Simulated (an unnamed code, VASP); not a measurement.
## One calculation of Ti2Cd, two programs

```
Ti Cd
1.0
    -1.46060    1.46060    6.84160
     1.46060   -1.46060    6.84160
     1.46060    1.46060   -6.84160
Ti Cd
2 1
Cartesian
  0.0000 0.0000 4.4334
  0.0000 0.0000 9.2498
  0.0000 0.0000 0.0000
```

Change from the starting cell: volume scaled by 1.06.

Alike in both runs: task single point; functional LDA; k mesh 16 × 16 × 16; occupations fermi-dirac, width 0.08 eV; no spin polarisation.

|  | VASP | unnamed code |
| --- | --- | --- |
| version | VASP 6.6.1 | unnamed code |
| potentials or method | VASP PAW LDA potentials, release 64 (Ti_sv, Cd), cutoff 520 eV | all-electron LAPW, scalar-relativistic |

|  | VASP | unnamed code | unnamed code less VASP |
| --- | --- | --- | --- |
| pressure (GPa) | -12.1 | -12.4 | -0.27 |
| rms of the force components (eV/Å) | 0.209 | 0.203 | -0.0062 |

LDA's correlation is that of Perdew and Zunger in VASP and of Perdew and Wang (1992) in the unnamed code. Atom by atom the forces differ by 0.006 eV/Å (rms over components). The unnamed code ran all-electron here, and VASP with PAW potentials.

How long it took:

|  | VASP | unnamed code |
| --- | --- | --- |
| wall time | not given | 142 s |
| run on | 1 core | 1 thread |
| processor | Intel Xeon 6975P-C (Granite Rapids) | Arm Neoverse V1 |
| launch command | `mpirun -np 1 vasp_std > vasp.out` | `dft run input.yaml --threads 1 --pin off --max-ram 4096MiB --backend cpu --events-out ev --progress --plain --runs-dir out` |

Each time is that of a single run on a host shared with other jobs, which can slow it. A run may also have computed things that aren't shown. The unnamed code was a development build. These times show the scale of the cost.
